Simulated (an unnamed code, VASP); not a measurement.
One calculation of Ag, two programs

```
Ag
1.0
     0.00000    2.04310    1.83879
     2.04310    0.00000    1.83879
     2.04310    2.04310    0.00000
Ag
1
Direct
  0.00000 0.00000 0.00000
```

Change from the starting cell: strain -0.1000 x Voigt [0, 0, 1, 0, 0, 0], atoms carried along.

Alike in both runs: task single point; functional r2SCAN; k mesh 20 × 20 × 20; occupations gaussian, width 0.15 eV; no spin polarisation.

```csv
,VASP,unnamed code
version,VASP 6.6.1,unnamed code
potentials or method,"VASP PAW PBE potentials, release 64 (Ag)","scalar-relativistic, plane waves, PAW"
plane-wave cutoff (eV),520,500
valence electrons in the cell,11,19
```

The unnamed code gave:

- gap on the k mesh at the Fermi level (eV): none
- pressure (GPa): 17.6
- traceless stress, the component that is largest in VASP (GPa): 2.41

Estimate VASP's values.

gap on the k mesh at the Fermi level (eV): none; pressure (GPa): 18.0; traceless stress, the component that is largest in VASP (GPa): 2.46.

VASP's potentials were made for PBE, not for r2SCAN. A gap of «none» marks a metal or a gap that the smearing closes. With one functional, cell and mesh, what is left measures potentials, basis and numerics. VASP's potentials hold 11 valence electrons a cell and the unnamed code's 19, so a difference there can come from the potentials and not from the codes.

How long it took:

- unnamed code: 10 s of wall time on 1 thread of an Intel Xeon Platinum 8488C (Sapphire Rapids), started by `dft run input.yaml --threads 1 --pin off --max-ram 2560MiB --backend cpu --events-out ev --progress --plain --runs-dir out`.

Each time is that of a single run on a host shared with other jobs, which can slow it. A run may also have computed things that aren't shown. The unnamed code was a development build. These times show the scale of the cost.
